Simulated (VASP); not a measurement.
Crystal: GeSe5.

```xyz
6
Lattice="3.4057 1.9663 4.7125 -3.4057 1.9663 4.7125 0.0000 -3.9326 4.7125" Properties=species:S:1:pos:R:3 pbc="T T T"
Ge    0.0000    0.0000    9.2599
Se    1.4703   -0.8489    5.2497
Se    0.0000    1.6977    5.2497
Se   -1.4703   -0.8489    5.2497
Se    0.0000    0.0000    2.6974
Se    0.0000    0.0000   11.9374
```

The cell was generated, and may not be a known phase.

| Item | Value |
| --- | --- |
| Program | VASP 6.6.1 |
| Task | relaxation of cell and atoms |
| Functional | PBE |
| Potentials or basis | VASP PAW PBE potentials, release 64 (Ge_d, Se) |
| Cutoff | 620 eV |
| k mesh | 3 × 3 × 3 |
| Occupations | gaussian, width 0.2 eV |
| Spin | no spin polarisation |

At the start: pressure -1.0 GPa; volume 31.56 Å³/atom.

**Question.** Where does the relaxation end?

**Answer.** Over 36 steps the energy falls by 422.4 meV/atom and the volume is 25.80 Å³/atom (-18.2 %); space group R3m (No. 160, to 0.1 Å) before and after.

Step by step:
```
step  energy change (eV)  largest force (eV/Å)  pressure (GPa)  volume (Å³)
   1              0.0000                2.6608           -0.98       189.34
   2             -1.2531                2.4902           -0.35       183.29
   3             -1.4460                2.4359            1.15       179.88
   4             -1.9862                0.6838            0.27       182.74
   5             -2.0081                0.8257            0.38       183.47
   6             -2.0908                0.3723           -0.59       185.90
   7             -2.1004                0.4921           -0.97       187.12
   8             -2.1284                0.5632            0.55       182.21
   9             -2.1311                0.4202            0.18       183.30
  10             -2.1514                0.4779            0.18       183.17
  11             -2.2025                0.6424            0.21       182.69
  12             -2.2447                0.9338            0.40       181.44
  13             -2.2523                0.8929            0.32       181.53
  14             -2.2716                0.7859            0.07       181.81
  15             -2.2939                0.6340           -0.35       182.35
  16             -2.2861                0.5161           -0.87       183.36
  17             -2.2981                0.5649           -0.61       182.78
  18             -2.3148                0.5187           -0.53       181.95
  19             -2.3549                0.3993           -0.25       179.47
  20             -2.3903                0.4572            0.44       174.52
  21             -2.4051                0.2423           -0.16       175.27
  22             -2.4088                0.1422           -0.63       175.89
  23             -2.4208                0.1704           -0.54       173.89
  24             -2.4462                0.2625           -0.18       167.98
  25             -2.4340                0.6978            1.07       156.55
  26             -2.4529                0.3782            0.17       164.03
  27             -2.4644                0.3524            0.14       162.68
  28             -2.4904                0.2855            0.12       158.65
  29             -2.4815                0.3671            0.76       150.79
  30             -2.4986                0.2554            0.26       155.88
  31             -2.4993                0.2671            0.33       154.89
  32             -2.5135                0.2599            0.05       155.29
  33             -2.5252                0.2383           -0.53       156.18
  34             -2.5309                0.0761            0.34       153.93
  35             -2.5316                0.1032            0.11       154.50
  36             -2.5345                0.0752            0.08       154.81
```

Final structure:
```cif
data_structure
_symmetry_space_group_name_H-M 'P 1'
_symmetry_Int_Tables_number 1
_cell_length_a 5.3979
_cell_length_b 5.3979
_cell_length_c 5.3979
_cell_angle_alpha 83.929
_cell_angle_beta 83.929
_cell_angle_gamma 83.929
_cell_volume 154.81
loop_
_atom_site_label
_atom_site_type_symbol
_atom_site_fract_x
_atom_site_fract_y
_atom_site_fract_z
_atom_site_occupancy
Ge1 Ge 0.55575 0.55575 0.55575 1
Se1 Se 0.54878 0.05175 0.54878 1
Se2 Se 0.54878 0.54878 0.05175 1
Se3 Se 0.05175 0.54878 0.54878 1
Se4 Se 0.23002 0.23002 0.23002 1
Se5 Se 0.86910 0.86910 0.86910 1
```

Caveat: the k points lie up to 0.39 Å⁻¹ apart in the final cell; the volume moved by over 15 % at a fixed basis, so the end points are rough; the relaxation stopped at a loose force limit of 0.08 eV/Å, so its end isn't a converged minimum.

Run time: the PBE cell relaxation behind this (6 atoms in its input) took 24 min on 4 MPI ranks of Intel Xeon Platinum 8259CL (Skylake/Cascade Lake). The command was `mpirun -np 4 vasp_std > vasp.out`. The host was shared, so the time is rough.
